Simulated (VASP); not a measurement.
# ZrC (Fm-3m) in VASP: single point with PBE

Aim: the single point of ZrC with PBE.

Everything below comes from runs of VASP 6.6.1. Logs are shortened: lines on timing, memory, paths and dates and some standing lists are left out, and cuts for length are marked.

### 1 The cell of the first run

It takes space group Fm-3m (No. 225, cubic). The conventional cell has a = 4.912 Å, b = 4.912 Å, c = 4.912 Å, α = 90.00°, β = 90.00°, γ = 90.00°. Zr (site symmetry m-3m) has 6 C at 2.46 Å within 3.2 Å. C (site symmetry m-3m) has 6 Zr at 2.46 Å within 3.2 Å.

### 2 Single point, PBE

The input, INCAR:

```
SYSTEM = ZrC
ALGO = Normal
EDIFF = 1E-6
ENCUT = 600
GGA = PE
GGA_COMPAT = .FALSE.
ISIF = 2
ISMEAR = -1
LASPH = .TRUE.
LCHARG = .FALSE.
LREAL = .FALSE.
LWAVE = .FALSE.
NBANDS = 15
NELM = 120
PREC = Accurate
SIGMA = 0.05
```

The input, KPOINTS:

```
k-points
0
G
  12 12 12
  0 0 0
```

The input, POSCAR:

```
ZrC
1.0
    0.0000000000      2.4560497102      2.4560497102
    2.4560497102      0.0000000000      2.4560497102
    2.4560497102      2.4560497102      0.0000000000
Zr C
1 1
Direct
    0.5000000000      0.5000000000      0.5000000000
    0.0000000000      0.0000000000      0.0000000000
```

Potentials or basis: VASP PAW PBE potentials, release 64 (Zr_sv, C).

Run with:

```console
$ cat potpaw_PBE.64/Zr_sv/POTCAR potpaw_PBE.64/C/POTCAR > POTCAR
$ mpirun -np 1 vasp_std > vasp.out
```

OUTCAR:

```text
SYSTEM = ZrC
   EDIFF = 1E-6
   ENCUT = 600
   GGA = PE
   ISIF = 2
   ISMEAR = -1
   LASPH = .TRUE.
   LREAL = .FALSE.
   NELM = 120
   PREC = Accurate

 ion  position               nearest neighbor table
   1  0.500  0.500  0.500-   2 2.46   2 2.46   2 2.46   2 2.46   2 2.46   2 2.46
   2  0.000  0.000  0.000-   1 2.46   1 2.46   1 2.46   1 2.46   1 2.46   1 2.46

  LATTYP: Found a face centered cubic cell.
 ALAT       =     4.9120994204

  Lattice vectors:

 A1 = (   0.0000000000,   2.4560497102,   2.4560497102)
 A2 = (   2.4560497102,   0.0000000000,   2.4560497102)
 A3 = (   2.4560497102,   2.4560497102,   0.0000000000)

Analysis of symmetry for initial positions (statically):
=====================================================================
 Subroutine PRICEL returns:
 Original cell was already a primitive cell.

 Routine SETGRP: Setting up the symmetry group for a
 face centered cubic supercell.

 Subroutine GETGRP returns: Found 48 space group operations
 (whereof 48 operations were pure point group operations)
 out of a pool of 48 trial point group operations.

The static configuration has the point symmetry O_h .

Analysis of symmetry for dynamics (positions and initial velocities):
=====================================================================
 Subroutine PRICEL returns:
 Original cell was already a primitive cell.

 Routine SETGRP: Setting up the symmetry group for a
 face centered cubic supercell.

 Subroutine GETGRP returns: Found 48 space group operations
 (whereof 48 operations were pure point group operations)
 out of a pool of 48 trial point group operations.

The dynamic configuration has the point symmetry O_h .

 Subroutine INISYM returns: Found 48 space group operations
 (whereof 48 operations are pure point group operations),
 and found     1 'primitive' translations

----------------------------------------------------------------------------------------

                                     Primitive cell

  volume of cell :      29.6307

  direct lattice vectors                    reciprocal lattice vectors
     0.000000000  2.456049710  2.456049710    -0.203578941  0.203578941  0.203578941
     2.456049710  0.000000000  2.456049710     0.203578941 -0.203578941  0.203578941
     2.456049710  2.456049710  0.000000000     0.203578941  0.203578941 -0.203578941

  length of vectors
     3.473378810  3.473378810  3.473378810     0.352609070  0.352609070  0.352609070

  position of ions in fractional coordinates (direct lattice)
     0.500000000  0.500000000  0.500000000
     0.000000000  0.000000000  0.000000000

  ion indices of the primitive-cell ions
   primitive index   ion index
                 1           1
                 2           2

----------------------------------------------------------------------------------------

 KPOINTS: k-points

Automatic generation of k-mesh.
 Grid dimensions read from file:
 generate k-points for:   12   12   12

 Generating k-lattice:

  Cartesian coordinates                     Fractional coordinates (reciprocal lattice)
    -0.016964912  0.016964912  0.016964912     0.083333333  0.000000000  0.000000000
     0.016964912 -0.016964912  0.016964912     0.000000000  0.083333333  0.000000000
     0.016964912  0.016964912 -0.016964912     0.000000000  0.000000000  0.083333333

  Length of vectors
     0.029384089  0.029384089  0.029384089

  Shift w.r.t. Gamma in fractional coordinates (k-lattice)
     0.000000000  0.000000000  0.000000000

 Subroutine IBZKPT returns following result:
 ===========================================

 Found     72 irreducible k-points:

 Following reciprocal coordinates:
            Coordinates               Weight
  0.000000  0.000000  0.000000      1.000000
  0.083333  0.000000  0.000000      8.000000
  0.166667  0.000000  0.000000      8.000000
  0.250000  0.000000  0.000000      8.000000
  0.333333  0.000000  0.000000      8.000000
  0.416667  0.000000  0.000000      8.000000
[... 16 lines left out ...]
  0.500000  0.166667  0.000000     24.000000
 -0.416667  0.166667  0.000000     24.000000
 [... further k-points ...]
   k-points           NKPTS =     72   k-points in BZ     NKDIM =     72   number of bands    NBANDS=     15
   number of dos      NEDOS =    301   number of ions     NIONS =      2
   total plane-waves  NPLWV =  21952
   dimension x,y,z NGX =    28 NGY =   28 NGZ =   28
   dimension x,y,z NGXF=    56 NGYF=   56 NGZF=   56
   ions per type =               1   1
   NGX,Y,Z   is equivalent  to a cutoff of  13.40, 13.40, 13.40 a.u.
   NGXF,Y,Z  is equivalent  to a cutoff of  26.80, 26.80, 26.80 a.u.
 SYSTEM =  ZrC
   PREC   = accura    normal or accurate (medium, high low for compatibility)
   ISTART =      0    job   : 0-new  1-cont  2-samecut
   ICHARG =      2    charge: 1-file 2-atom 10-const
   ISPIN  =      1    spin polarized calculation?
   LNONCOLLINEAR =      F non collinear calculations
   LSORBIT =      F    spin-orbit coupling
   LASPH  =      T    aspherical Exc in radial PAW
   ENCUT  =  600.0 eV  44.10 Ry    6.64 a.u.   6.94  6.94  6.94*2*pi/ulx,y,z
   NELM   =    120;   NELMIN=  2; NELMDL= -5     # of ELM steps
   EDIFF  = 0.1E-05   stopping-criterion for ELM
   LREAL  =      F    real-space projection
   EDIFFG = 0.1E-04   stopping-criterion for IOM
   NSW    =      0    number of steps for IOM
   IBRION =     -1    ionic relax: 0-MD 1-quasi-New 2-CG
   NFREE  =      0    steps in history (QN), initial steepest desc. (CG)
   ISIF   =      2    stress and relaxation
   ISYM   =      2    0-nonsym 1-usesym 2-fastsym
   POTIM  = 0.5000    time-step for ionic-motion
   TEBEG  =    0.0;   TEEND  =   0.0 temperature during run
   PSTRESS=    0.0 pullay stress
   NELECT =      16.0000    total number of electrons
   NUPDOWN=      -1.0000    fix difference up-down
   EMIN   =  10.00;   EMAX   =-10.00  energy-range for DOS
   EFERMI =   0.00;   METHOD = LEGACY
   ISMEAR =    -1;   SIGMA  =   0.05  broadening in eV -4-tet -1-fermi 0-gaus
   EFERMI_NEDOS =   21; number of points for ismear=-14 and -15
   IALGO  =     38    algorithm
   IMIX   =      4    mixing-type and parameters
     AMIX     =   0.40;   BMIX     =  1.00
     AMIX_MAG =   1.60;   BMIX_MAG =  1.00
  volume/ion in A,a.u.               =      14.82        99.98
  Fermi-wavevector in a.u.,A,eV,Ry     =   1.333115  2.519222 24.180221  1.777196
  Thomas-Fermi vector in A             =   2.461998
   LORBIT       =      0    0 simple, 1 ext, 2 COOP (PROOUT), +10 PAW based schemes
   GGA     = PE    functional components
   LHFCALC =     F    Hartree Fock is set to
   AEXX    =    0.0000 exact exchange contribution
   IVDW    =     0    specifies the selected vdW correction
   LEPSILON=     F    determine dielectric tensor
   LRPA    =     F    only Hartree local field effects (RPA)
 non-spin polarized calculation
  energy-cutoff  :      600.00
  volume of cell :       29.63
 maximum number of plane-waves:      1004
   NGX = 13   NGY = 13   NGZ = 13

 number of electron      16.0000000 magnetization

 Free energy of the ion-electron system (eV)
  ---------------------------------------------------
  ext. energy  EPLUGINS =         0.00000000
  ---------------------------------------------------
  free energy    TOTEN  =       -19.20280821 eV

  energy without entropy =      -19.20025763  energy(sigma->0) =      -19.20153292

 E-fermi :   8.1998     XC(G=0): -11.4944

 val. band max:        8.1199524910   @ k =   0.5000   0.5000   0.0000
 cond. band min:       8.2523849603   @ k =   0.4167   0.3333   0.0000
 fundamental gap:      0.1324324693
 Fermi energy:         8.1997557488

 k-point     1 :       0.0000    0.0000    0.0000
  band No.  band energies     occupation
      1     -40.4701      2.00000
      2     -18.2418      2.00000
      3     -18.2418      2.00000
      4     -18.2418      2.00000
      5      -2.6571      2.00000
      6       9.0634      0.00000
      7       9.0634      0.00000
      8       9.0634      0.00000
      9       9.1879      0.00000
     10       9.1879      0.00000
     11       9.1879      0.00000
     12      10.5931      0.00000
     13      10.5931      0.00000
     14      14.0380      0.00000
     15      18.3644      0.00000

 k-point     2 :       0.0833    0.0000    0.0000
  band No.  band energies     occupation
      1     -40.4664      2.00000
      2     -18.2782      2.00000
      3     -18.2453      2.00000
      4     -18.2453      2.00000
      5      -2.5306      2.00000
      6       8.0991      1.76440
      7       8.3437      0.10650
      8       8.3437      0.10650
      9       9.4428      0.00000
     10       9.4428      0.00000
     11       9.7941      0.00000
     12      11.3315      0.00000
     13      11.3315      0.00000
     14      14.3935      0.00000
     15      18.7129      0.00000

 k-point     3 :       0.1667    0.0000    0.0000
  band No.  band energies     occupation
      1     -40.4565      2.00000
      2     -18.3765      2.00000
      3     -18.2549      2.00000
      4     -18.2549      2.00000
      5      -2.1704      2.00000
      6       6.8792      2.00000
      7       7.4365      2.00000
      8       7.4365      2.00000
      9       9.8371      0.00000
     10       9.8371      0.00000
     11      10.2076      0.00000
     12      12.6358      0.00000
     13      12.6358      0.00000
     14      15.2029      0.00000
     15      19.5567      0.00000

 k-point     4 :       0.2500    0.0000    0.0000
  band No.  band energies     occupation
      1     -40.4430      2.00000
      2     -18.5075      2.00000
      3     -18.2680      2.00000
      4     -18.2680      2.00000
      5      -1.6315      2.00000
      6       5.6537      2.00000
      7       6.6697      2.00000
      8       6.6697      2.00000
      9      10.4215      0.00000
     10      10.4215      0.00000
     11      10.6290      0.00000
     12      14.0305      0.00000
     13      14.0305      0.00000
     14      15.9192      0.00000
     15      20.2193      0.00000
[... 307 lines left out ...]
 k-point    22 :       0.4167    0.1667    0.0000
  band No.  band energies     occupation
      1     -40.4182      2.00000
      2     -18.6469      2.00000
      3     -18.3442      2.00000
      4     -18.3282      2.00000
      5      -0.8893      2.00000
      6       4.4700      2.00000
      7       5.9767      2.00000
      8       6.4848      2.00000
      9       9.7822      0.00000
     10      12.0692      0.00000
     11      12.4809      0.00000
     12      14.3212      0.00000
     13      15.0800      0.00000
     14      17.4428      0.00000
     15      20.1282      0.00000

 k-point    23 :       0.5000    0.1667    0.0000
  band No.  band energies     occupation
      1     -40.4112      2.00000
      2     -18.7019      2.00000
      3     -18.3694      2.00000
      4     -18.3252      2.00000
      5      -0.5514      2.00000
      6       4.0629      2.00000
      7       5.7708      2.00000
      8       6.0875      2.00000
      9      10.5749      0.00000
     10      12.1685      0.00000
     11      12.6315      0.00000
     12      15.1006      0.00000
     13      15.4664      0.00000
     14      17.0924      0.00000
     15      19.9972      0.00000

 k-point    24 :      -0.4167    0.1667    0.0000
  band No.  band energies     occupation
      1     -40.4103      2.00000
      2     -18.7072      2.00000
      3     -18.3869      2.00000
      4     -18.3129      2.00000
      5      -0.4491      2.00000
      6       3.9218      2.00000
      7       5.8121      2.00000
      8       5.8748      2.00000
      9      11.3692      0.00000
     10      11.7978      0.00000
     11      12.3261      0.00000
     12      14.9632      0.00000
     13      16.4395      0.00000
     14      16.5030      0.00000
     15      20.2168      0.00000

 [... further k-points ...]

------------------------ aborting loop because EDIFF is reached ----------------------------------------

  FORCE on cell =-STRESS in cart. coord.  units (eV):
  Direction    XX          YY          ZZ          XY          YZ          ZX
  --------------------------------------------------------------------------------------
  -------------------------------------------------------------------------------------
  Total       -3.9987377     -3.9987377     -3.9987377     -0.0000000     -0.0000000      0.0000000
  in kB     -216.2181008   -216.2181008   -216.2181008     -0.0000000     -0.0000000      0.0000000
  external PRESSURE =    -216.2181008 kB  Pullay stress =       0.0000000 kB

 VOLUME and BASIS-vectors are now :
 -----------------------------------------------------------------------------
  energy-cutoff  :      600.00
  volume of cell :       29.63
      direct lattice vectors                 reciprocal lattice vectors
     0.000000000  2.456049710  2.456049710    -0.203578941  0.203578941  0.203578941
     2.456049710  0.000000000  2.456049710     0.203578941 -0.203578941  0.203578941
     2.456049710  2.456049710  0.000000000     0.203578941  0.203578941 -0.203578941

 POSITION                                       TOTAL-FORCE (eV/Angst)
 -----------------------------------------------------------------------------------
      2.45605      2.45605      2.45605         0.000000     -0.000000     -0.000000
      0.00000      0.00000      0.00000        -0.000000      0.000000      0.000000
 -----------------------------------------------------------------------------------
    total drift:                                0.000000      0.000000      0.000000

  FREE ENERGIE OF THE ION-ELECTRON SYSTEM (eV)
  ---------------------------------------------------
  free  energy   TOTEN  =       -19.2028082145 eV

  energy  without entropy=      -19.2002576299  energy(sigma->0) =      -19.20153292
```

Run time: 31 s. Hardware: 1 thread of Intel Xeon 8481C, shared host; peak memory 0.18 GiB.

What came out:

```yaml
Free_energy: -19.2028 eV
Pressure: -21.6 GPa
Band_gap_on_the_k_mesh: zero (bands 8 and 9 overlap by 1.24 eV)
```

Levels at points of the mesh, in eV from the Fermi level:
```csv
k point,band 4,band 5,band 6,band 7,band 8,band 9,band 10,band 11,band 12,band 13
"(0.00, 0.00, 0.00)",-26.44,-10.86,0.86,0.86,0.86,0.99,0.99,0.99,2.39,2.39
"(0.50, 0.00, 0.00)",-26.49,-8.38,-4.83,-2.56,-2.56,3.78,3.78,4.50,5.92,8.62
"(0.50, 0.50, 0.00)",-26.62,-9.66,-2.22,-1.42,-0.08,-0.08,3.73,4.72,4.72,6.41
```

Caveat: the cell stands under tension.

The gap in the log of VASP goes by the Fermi energy; the results here count the filled bands.